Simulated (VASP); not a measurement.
# Sc in VASP: a series of runs

Sc is run at these levels: LDA; tasks: single point.

Everything below comes from runs of VASP 6.6.1. Logs are shortened: lines on timing, memory, paths and dates and some standing lists are left out, and cuts for length are marked.

## Step 1: The cell of the first run

The typed cell holds 3 atoms: a = 4.955 Å, b = 4.955 Å, c = 3.148 Å, α = 90.00°, β = 90.00°, γ = 60.00°.

This isn't the form of Sc at room conditions, which is hcp.

## Step 2: Single point, LDA

File INCAR:

```
ALGO = Normal
EDIFF = 1E-6
ENCUT = 520
GGA = CA
ISIF = 2
ISMEAR = 0
LASPH = True
LCHARG = False
LREAL = False
LWAVE = False
NBANDS = 24
NELM = 100
PREC = Accurate
SIGMA = 0.1
```

File KPOINTS:

```
k-points
0
Gamma
  10 10 14
```

File POSCAR:

```
Sc
1.0
    4.2909958473     -2.4772509117      0.0023266263
    4.2909958473      2.4772509117      0.0023266263
   -0.0017068429      0.0000000000      3.1475360962
Sc
3
Direct
    0.3333351663      0.3333351663      0.9999999970
    0.0000000000      0.0000000000      0.5000000000
    0.6666648337      0.6666648337      0.0000000030
```

Potentials or basis: VASP PAW LDA potentials, release 64 (Sc_sv).

Started as:

```
$ cat potpaw_LDA.64/Sc_sv/POTCAR > POTCAR
$ mpirun -np 1 vasp_std > vasp.out
```

OUTCAR:

```text
EDIFF = 1E-6
   ENCUT = 520
   GGA = CA
   ISIF = 2
   ISMEAR = 0
   LASPH = True
   LREAL = False
   NELM = 100
   PREC = Accurate

 ion  position               nearest neighbor table
   1  0.333  0.333  1.000-   3 2.86   3 2.86   3 2.86   2 3.26   2 3.26   2 3.26   2 3.26   2 3.27
                             2 3.27
   2  0.000  0.000  0.500-   3 3.26   3 3.26   1 3.26   1 3.26   1 3.26   3 3.26   1 3.26   3 3.26
                             1 3.27   3 3.27   3 3.27   1 3.27
   3  0.667  0.667  0.000-   1 2.86   1 2.86   1 2.86   2 3.26   2 3.26   2 3.26   2 3.26   2 3.27
                             2 3.27

  LATTYP: Found a base centered orthorhombic cell.
 ALAT       =     4.9545018234
 B/A-ratio  =     1.7321606212
 C/A-ratio  =     0.6352882028

  Lattice vectors:

 A1 = (  -4.2909958473,  -2.4772509117,  -0.0023266263)
 A2 = (   4.2909958473,  -2.4772509117,   0.0023266263)
 A3 = (  -0.0017068429,   0.0000000000,   3.1475360962)

Analysis of symmetry for initial positions (statically):
=====================================================================
 Subroutine PRICEL returns:
 Original cell was already a primitive cell.

 Routine SETGRP: Setting up the symmetry group for a
 base centered orthorhombic supercell.

 Subroutine GETGRP returns: Found  8 space group operations
 (whereof  8 operations were pure point group operations)
 out of a pool of  8 trial point group operations.

The static configuration has the point symmetry D_2h.

Analysis of symmetry for dynamics (positions and initial velocities):
=====================================================================
 Subroutine PRICEL returns:
 Original cell was already a primitive cell.

 Routine SETGRP: Setting up the symmetry group for a
 base centered orthorhombic supercell.

 Subroutine GETGRP returns: Found  8 space group operations
 (whereof  8 operations were pure point group operations)
 out of a pool of  8 trial point group operations.

The dynamic configuration has the point symmetry D_2h.

 Subroutine INISYM returns: Found  8 space group operations
 (whereof  8 operations are pure point group operations),
 and found     1 'primitive' translations

----------------------------------------------------------------------------------------

                                     Primitive cell

  volume of cell :      66.9158

  direct lattice vectors                    reciprocal lattice vectors
     4.290995847 -2.477250912  0.002326626     0.116523034 -0.201836640  0.000063188
     4.290995847  2.477250912  0.002326626     0.116523034  0.201836640  0.000063188
    -0.001706843  0.000000000  3.147536096    -0.000172265  0.000000000  0.317708733

  length of vectors
     4.954737415  4.954737415  3.147536559     0.233057183  0.233057183  0.317708780

  position of ions in fractional coordinates (direct lattice)
     0.333335166  0.333335166  0.999999997
     1.000000000  1.000000000  0.500000000
     0.666664834  0.666664834  0.000000003

  ion indices of the primitive-cell ions
   primitive index   ion index
                 1           1
                 2           2
                 3           3

----------------------------------------------------------------------------------------

 KPOINTS: k-points

Automatic generation of k-mesh.
 Grid dimensions read from file:
 generate k-points for:   10   10   14

 Generating k-lattice:

  Cartesian coordinates                     Fractional coordinates (reciprocal lattice)
     0.011652303 -0.020183664  0.000006319     0.100000000  0.000000000  0.000000000
     0.011652303  0.020183664  0.000006319     0.000000000  0.100000000  0.000000000
    -0.000012305  0.000000000  0.022693481    -0.000000000 -0.000000000  0.071428571

  Length of vectors
     0.023305718  0.023305718  0.022693484

  Shift w.r.t. Gamma in fractional coordinates (k-lattice)
     0.000000000  0.000000000  0.000000000

 Subroutine IBZKPT returns following result:
 ===========================================

 Found    248 irreducible k-points:

 Following reciprocal coordinates:
            Coordinates               Weight
  0.000000  0.000000  0.000000      1.000000
  0.100000  0.000000  0.000000      4.000000
  0.200000  0.000000  0.000000      4.000000
  0.300000 -0.000000  0.000000      4.000000
  0.400000 -0.000000  0.000000      4.000000
  0.500000  0.000000  0.000000      2.000000
[... 16 lines left out ...]
  0.300000  0.300000  0.000000      2.000000
  0.400000  0.300000  0.000000      4.000000
 [... further k-points ...]
   k-points           NKPTS =    248   k-points in BZ     NKDIM =    248   number of bands    NBANDS=     24
   number of dos      NEDOS =    301   number of ions     NIONS =      3
   total plane-waves  NPLWV =  38400
   dimension x,y,z NGX =    40 NGY =   40 NGZ =   24
   dimension x,y,z NGXF=    80 NGYF=   80 NGZF=   48
   ions per type =               3
   NGX,Y,Z   is equivalent  to a cutoff of  13.42, 13.42, 12.68 a.u.
   NGXF,Y,Z  is equivalent  to a cutoff of  26.84, 26.84, 25.35 a.u.
 SYSTEM =  unknown system
   PREC   = accura    normal or accurate (medium, high low for compatibility)
   ISTART =      0    job   : 0-new  1-cont  2-samecut
   ICHARG =      2    charge: 1-file 2-atom 10-const
   ISPIN  =      1    spin polarized calculation?
   LNONCOLLINEAR =      F non collinear calculations
   LSORBIT =      F    spin-orbit coupling
   LASPH  =      T    aspherical Exc in radial PAW
   ENCUT  =  520.0 eV  38.22 Ry    6.18 a.u.   9.21  9.21  5.85*2*pi/ulx,y,z
   NELM   =    100;   NELMIN=  2; NELMDL= -5     # of ELM steps
   EDIFF  = 0.1E-05   stopping-criterion for ELM
   LREAL  =      F    real-space projection
   EDIFFG = 0.1E-04   stopping-criterion for IOM
   NSW    =      0    number of steps for IOM
   IBRION =     -1    ionic relax: 0-MD 1-quasi-New 2-CG
   NFREE  =      0    steps in history (QN), initial steepest desc. (CG)
   ISIF   =      2    stress and relaxation
   ISYM   =      2    0-nonsym 1-usesym 2-fastsym
   POTIM  = 0.5000    time-step for ionic-motion
   TEBEG  =    0.0;   TEEND  =   0.0 temperature during run
   PSTRESS=    0.0 pullay stress
   NELECT =      33.0000    total number of electrons
   NUPDOWN=      -1.0000    fix difference up-down
   EMIN   =  10.00;   EMAX   =-10.00  energy-range for DOS
   EFERMI =   0.00;   METHOD = LEGACY
   ISMEAR =     0;   SIGMA  =   0.10  broadening in eV -4-tet -1-fermi 0-gaus
   EFERMI_NEDOS =   21; number of points for ismear=-14 and -15
   IALGO  =     38    algorithm
   IMIX   =      4    mixing-type and parameters
     AMIX     =   0.40;   BMIX     =  1.00
     AMIX_MAG =   1.60;   BMIX_MAG =  1.00
  volume/ion in A,a.u.               =      22.31       150.52
  Fermi-wavevector in a.u.,A,eV,Ry     =   1.293411  2.444192 22.761344  1.672912
  Thomas-Fermi vector in A             =   2.425058
   LORBIT       =      0    0 simple, 1 ext, 2 COOP (PROOUT), +10 PAW based schemes
   GGA     = CA    functional components
   LHFCALC =     F    Hartree Fock is set to
   AEXX    =    0.0000 exact exchange contribution
   IVDW    =     0    specifies the selected vdW correction
   LEPSILON=     F    determine dielectric tensor
   LRPA    =     F    only Hartree local field effects (RPA)
 non-spin polarized calculation
 Gauss-broadening in eV      SIGMA  =   0.10
  energy-cutoff  :      520.00
  volume of cell :       66.92
 maximum number of plane-waves:      1836
 NGX is ok and might be reduce to    40

 number of electron      32.9999999 magnetization

 Free energy of the ion-electron system (eV)
  ---------------------------------------------------
  ext. energy  EPLUGINS =         0.00000000
  ---------------------------------------------------
  free energy    TOTEN  =       -20.02530227 eV

  energy without entropy =      -19.99651612  energy(sigma->0) =      -20.01090919

 E-fermi :   3.9790     XC(G=0): -10.5581

 val. band max:        3.9780421464   @ k =   0.1000   0.0000   0.0000
 cond. band min:       3.9835844154   @ k =   0.3000   0.3000   0.0714
 fundamental gap:      0.0055422691
 Fermi energy:         3.9790085355

 k-point     1 :       0.0000    0.0000    0.0000
  band No.  band energies     occupation
      1     -44.5650      2.00000
      2     -44.4609      2.00000
      3     -44.3910      2.00000
      4     -23.7314      2.00000
      5     -23.7314      2.00000
      6     -23.5715      2.00000
[... 16 lines left out ...]
     23       6.5079      0.00000
     24       6.5203      0.00000

 k-point     2 :       0.1000    0.0000    0.0000
  band No.  band energies     occupation
      1     -44.5610      2.00000
      2     -44.4618      2.00000
      3     -44.3942      2.00000
      4     -23.7523      2.00000
      5     -23.7397      2.00000
      6     -23.5483      2.00000
[... 16 lines left out ...]
     23       6.2636      0.00000
     24       6.2925      0.00000

 k-point     3 :       0.2000    0.0000    0.0000
  band No.  band energies     occupation
      1     -44.5494      2.00000
      2     -44.4644      2.00000
      3     -44.4034      2.00000
      4     -23.7922      2.00000
      5     -23.7433      2.00000
      6     -23.5016      2.00000
[... 16 lines left out ...]
     23       6.1689      0.00000
     24       6.4972      0.00000

 k-point     4 :       0.3000   -0.0000    0.0000
  band No.  band energies     occupation
      1     -44.5318      2.00000
      2     -44.4689      2.00000
      3     -44.4168      2.00000
      4     -23.8289      2.00000
      5     -23.7212      2.00000
      6     -23.4553      2.00000
[... 16 lines left out ...]
     23       6.1782      0.00000
     24       6.8282      0.00000

 k-point     5 :       0.4000   -0.0000    0.0000
  band No.  band energies     occupation
      1     -44.5111      2.00000
      2     -44.4767      2.00000
      3     -44.4300      2.00000
      4     -23.8534      2.00000
      5     -23.6708      2.00000
      6     -23.4868      2.00000
[... 16 lines left out ...]
     23       6.3248      0.00000
     24       6.9924      0.00000

 k-point     6 :       0.5000    0.0000    0.0000
  band No.  band energies     occupation
      1     -44.4925      2.00000
      2     -44.4895      2.00000
      3     -44.4358      2.00000
      4     -23.8620      2.00000
      5     -23.6219      2.00000
      6     -23.5442      2.00000
[... 16 lines left out ...]
     23       6.5847      0.00000
     24       6.6209      0.00000
[... 379 lines left out ...]
 k-point    21 :      -0.3000    0.2000   -0.0000
  band No.  band energies     occupation
      1     -44.5035      2.00000
      2     -44.4745      2.00000
      3     -44.4399      2.00000
      4     -23.8192      2.00000
      5     -23.6997      2.00000
      6     -23.5257      2.00000
[... 16 lines left out ...]
     23       6.1442      0.00000
     24       6.7783      0.00000

 k-point    22 :      -0.2000    0.2000    0.0000
  band No.  band energies     occupation
      1     -44.5223      2.00000
      2     -44.4702      2.00000
      3     -44.4252      2.00000
      4     -23.8132      2.00000
      5     -23.7377      2.00000
      6     -23.4633      2.00000
[... 16 lines left out ...]
     23       6.0009      0.00000
     24       6.9695      0.00000

 k-point    23 :       0.3000    0.3000    0.0000
  band No.  band energies     occupation
      1     -44.5318      2.00000
      2     -44.4689      2.00000
      3     -44.4168      2.00000
      4     -23.8289      2.00000
      5     -23.7211      2.00000
      6     -23.4553      2.00000
[... 16 lines left out ...]
     23       6.1784      0.00000
     24       6.8285      0.00000

 k-point    24 :       0.4000    0.3000    0.0000
  band No.  band energies     occupation
      1     -44.5194      2.00000
      2     -44.4720      2.00000
      3     -44.4262      2.00000
      4     -23.8339      2.00000
      5     -23.7091      2.00000
      6     -23.4657      2.00000
[... 16 lines left out ...]
     23       6.1801      0.00000
     24       7.0469      0.00000

 [... further k-points ...]

------------------------ aborting loop because EDIFF is reached ----------------------------------------

  FORCE on cell =-STRESS in cart. coord.  units (eV):
  Direction    XX          YY          ZZ          XY          YZ          ZX
  --------------------------------------------------------------------------------------
  -------------------------------------------------------------------------------------
  Total        0.0340707      0.0350579      0.0359407      0.0000000      0.0000000     -0.0000010
  in kB        0.8157599      0.8393978      0.8605355      0.0000000      0.0000000     -0.0000243
  external PRESSURE =       0.8385644 kB  Pullay stress =       0.0000000 kB

 VOLUME and BASIS-vectors are now :
 -----------------------------------------------------------------------------
  energy-cutoff  :      520.00
  volume of cell :       66.92
      direct lattice vectors                 reciprocal lattice vectors
     4.290995847 -2.477250912  0.002326626     0.116523034 -0.201836640  0.000063188
     4.290995847  2.477250912  0.002326626     0.116523034  0.201836640  0.000063188
    -0.001706843  0.000000000  3.147536096    -0.000172265  0.000000000  0.317708733

 POSITION                                       TOTAL-FORCE (eV/Angst)
 -----------------------------------------------------------------------------------
      2.85897      0.00000      3.14909        -0.000009      0.000000     -0.000000
     -0.00085      0.00000      1.57377         0.000000      0.000000     -0.000000
      5.72131      0.00000      0.00310         0.000009      0.000000      0.000000
 -----------------------------------------------------------------------------------
    total drift:                                0.000000      0.000000      0.000000

  FREE ENERGIE OF THE ION-ELECTRON SYSTEM (eV)
  ---------------------------------------------------
  free  energy   TOTEN  =       -20.0253022704 eV

  energy  without entropy=      -19.9965161156  energy(sigma->0) =      -20.01090919
```

Run time: 7 min. Hardware: 1 thread of Intel Xeon 6975P-C (Granite Rapids), shared host; peak memory 0.38 GiB.

What came out:

```
Free energy            : -20.0253 eV
Pressure               : 0.1 GPa
Band gap on the k mesh : zero (an odd number of electrons rules out a gap without spin polarisation)
```

## Step 3: Single point, LDA, collinear spin, zero start

File INCAR:

```
PREC     = Accurate       # precision mode
ENCUT    = 520            # plane-wave cutoff, eV
EDIFF    = 1E-6           # SCF threshold, eV
ISMEAR   = -5             # smearing method
SIGMA    = 0.1            # smearing width, eV
LREAL    = F              # projectors in reciprocal space
LASPH    = T              # aspherical terms in the spheres
NELM     = 150            # most SCF steps
ALGO     = Normal         # electronic algorithm
ISIF     = 2              # what is computed and relaxed
LWAVE    = F              # write WAVECAR
LCHARG   = T              # write CHGCAR
ISPIN    = 2              # spin polarisation
MAGMOM   = 0 0 0          # initial moments
LORBIT   = 11             # projections on sites
LMAXMIX  = 4              # l up to which the mixer works
GGA      = CA             # functional
LELF     = T              # ELF
LVHAR    = T            
NBANDS   = 28             # bands
```

File KPOINTS:

```
Automatic mesh
0
Gamma
  10 10 14
  0.5 0.5 0.5
```

File POSCAR:

```
Sc
1.0
    4.2877108539     -2.4766800509      0.0023256888
    4.2877108539      2.4766800509      0.0023256888
   -0.0017095812      0.0000000000      3.1536607257
Sc
3
Direct
    0.3333167670      0.3333167670      0.9999999853
    0.0000000000      0.0000000000      0.5000000000
    0.6666832330      0.6666832330      0.0000000147
```

Potentials or basis: VASP PAW LDA potentials, release 64 (Sc_sv).

Started as:

```
$ cat potpaw_LDA.64/Sc_sv/POTCAR > POTCAR
$ mpirun -np 1 vasp_std > vasp.out
```

OUTCAR:

```text
PREC = Accurate
   ENCUT = 520
   EDIFF = 1E-6
   ISMEAR = -5
   LREAL = F
   LASPH = T
   NELM = 150
   ISIF = 2
   ISPIN = 2
   LORBIT = 11
   GGA = CA

 ion  position               nearest neighbor table
   1  0.333  0.333  1.000-   3 2.86   3 2.86   3 2.86   2 3.26   2 3.26   2 3.27   2 3.27   2 3.27
                             2 3.27
   2  0.000  0.000  0.500-   3 3.26   1 3.26   3 3.26   1 3.26   3 3.27   3 3.27   1 3.27   1 3.27
                             3 3.27   1 3.27   3 3.27   1 3.27
   3  0.667  0.667  0.000-   1 2.86   1 2.86   1 2.86   2 3.26   2 3.26   2 3.27   2 3.27   2 3.27
                             2 3.27

  LATTYP: Found a base centered orthorhombic cell.
 ALAT       =     4.9533601018
 B/A-ratio  =     1.7312335047
 C/A-ratio  =     0.6366710928

[... 1719 lines left out ...]
     4.287710854 -2.476680051  0.002325689     0.116612307 -0.201883162  0.000063215
     4.287710854  2.476680051  0.002325689     0.116612307  0.201883162  0.000063215
    -0.001709581  0.000000000  3.153660726    -0.000171993  0.000000000  0.317091721

 POSITION                                       TOTAL-FORCE (eV/Angst)
 -----------------------------------------------------------------------------------
      2.85662      0.00000      3.15521        -0.001374      0.000000     -0.000001
     -0.00085      0.00000      1.57683         0.000000      0.000000      0.000000
      5.71709      0.00000      0.00310         0.001374      0.000000      0.000001
 -----------------------------------------------------------------------------------
    total drift:                               -0.000000      0.000000     -0.000000

  FREE ENERGIE OF THE ION-ELECTRON SYSTEM (eV)
  ---------------------------------------------------
  free  energy   TOTEN  =       -20.0098889329 eV

  energy  without entropy=      -20.0098889329  energy(sigma->0) =      -20.00988893

 total charge

# of ion       s       p       d       tot
------------------------------------------
    1        2.300   6.101   1.150   9.551
    2        2.281   6.130   1.038   9.450
    3        2.300   6.101   1.150   9.551
--------------------------------------------------
tot          6.881  18.333   3.338  28.553

 magnetization (x)

# of ion       s       p       d       tot
------------------------------------------
    1       -0.000   0.000  -0.000  -0.000
    2       -0.000   0.000  -0.000  -0.000
    3       -0.000   0.000  -0.000  -0.000
--------------------------------------------------
tot         -0.000   0.000  -0.000  -0.000
```

OSZICAR:

```text
N       E                     dE             d eps       ncg     rms          rms(c)
DAV:   1     0.586762414586E+03    0.58676E+03   -0.14208E+04 23600   0.128E+03
DAV:   2     0.783400575434E+01   -0.57893E+03   -0.56438E+03 29416   0.575E+02
DAV:   3    -0.211019767033E+02   -0.28936E+02   -0.27749E+02 36688   0.181E+02
DAV:   4    -0.219620146632E+02   -0.86004E+00   -0.82749E+00 38460   0.296E+01
DAV:   5    -0.219849923689E+02   -0.22978E-01   -0.22875E-01 39052   0.580E+00    0.104E+01
DAV:   6    -0.202746095357E+02    0.17104E+01   -0.36151E+00 33724   0.181E+01    0.315E+00
DAV:   7    -0.200382021827E+02    0.23641E+00   -0.87212E-01 35852   0.874E+00    0.104E+00
DAV:   8    -0.200218102196E+02    0.16392E-01   -0.54166E-02 37920   0.326E+00    0.648E-01
DAV:   9    -0.200101246908E+02    0.11686E-01   -0.20115E-02 36212   0.188E+00    0.164E-01
DAV:  10    -0.200098713707E+02    0.25332E-03   -0.30845E-03 35964   0.594E-01    0.297E-02
DAV:  11    -0.200098924343E+02   -0.21064E-04   -0.11502E-04 40712   0.120E-01    0.166E-02
DAV:  12    -0.200098884351E+02    0.39992E-05   -0.21650E-05 33860   0.491E-02    0.621E-03
DAV:  13    -0.200098889329E+02   -0.49782E-06   -0.48356E-07 16656   0.898E-03
   1 F= -.20009889E+02 E0= -.20009889E+02  d E =0.000000E+00  mag=     0.0000
```

It took 14 min on 1 thread of Intel Xeon 6975P-C (Granite Rapids), shared host; peak memory 0.56 GiB.

Results:

| Quantity | Value |
| --- | --- |
| Free energy | -20.0099 eV |
| Pressure | 0.0 GPa |
| Net moment | 0.00 μB per cell |
| Valence electrons inside the program's atomic spheres | Sc 9.55, 9.45 (each value once) |

Stress tensor (GPa, compression positive):
```
-0.01  0.00  0.00
 0.00  0.02  0.00
 0.00  0.00  0.13
```

Caveat: no moment was typed at the start, so none could form; tetrahedron occupations give inexact forces and stress in metals.
